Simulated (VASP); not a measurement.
Here is a VASP 6.6.1 calculation.

The input INCAR:

```
PREC     = Accurate       # precision mode
ENCUT    = 420            # plane-wave cutoff, eV
EDIFF    = 1E-6           # SCF threshold, eV
ISMEAR   = 0              # smearing method
SIGMA    = 0.005          # smearing width, eV
LREAL    = False          # projectors in reciprocal space
LASPH    = True           # aspherical terms in the spheres
NELM     = 120            # most SCF steps
ALGO     = Normal         # electronic algorithm
ISIF     = 2              # what is computed and relaxed
LWAVE    = False          # write WAVECAR
LCHARG   = True           # write CHGCAR
GGA      = PS             # functional
LELF     = True           # ELF
LVHAR    = True         
ISYM     = 0            
NBANDS   = 11             # bands
GGA_COMPAT= False        
NELMDL   = -8
```

File KPOINTS:

```
Automatic mesh
0
Gamma
  1 1 1
```

POSCAR

```
BH3
1.0
   15.0000000000      0.0000000000      0.0000000000
    0.0000000000     15.5000000000      0.0000000000
    0.0000000000      0.0000000000     16.0000000000
B H
1 3
Direct
    0.4999998313      0.4999984931      0.4999984998
    0.5801507150      0.4994748232      0.4985671386
    0.4604327799      0.5674256863      0.5023956584
    0.4594166738      0.4331009974      0.4990387032
```

Potentials or basis: VASP PAW PBE potentials, release 64 (B, H).

Run with:

```sh
$ cat potpaw_PBE.64/B/POTCAR potpaw_PBE.64/H/POTCAR > POTCAR
$ mpirun -np 1 vasp_gam > vasp.out
```

Task: Predict the largest force.

Result: 0.030 eV/Å.

Task: Estimate the gap between the frontier levels.

Result: 5.25 eV.

Forces in eV/Å, atoms in the order of the input:
```
B    0.000  0.000  0.000
H    0.029  0.000 -0.001
H   -0.015  0.026  0.001
H   -0.015 -0.026 -0.001
```

Caveat: the PAW data sets were made with another functional, which shifts forces and pressure a little.

The PBEsol single point behind this (4 atoms in its input) took 6 min on one MPI rank of Intel Xeon 8259CL. The host was shared with other jobs, which can slow a run.
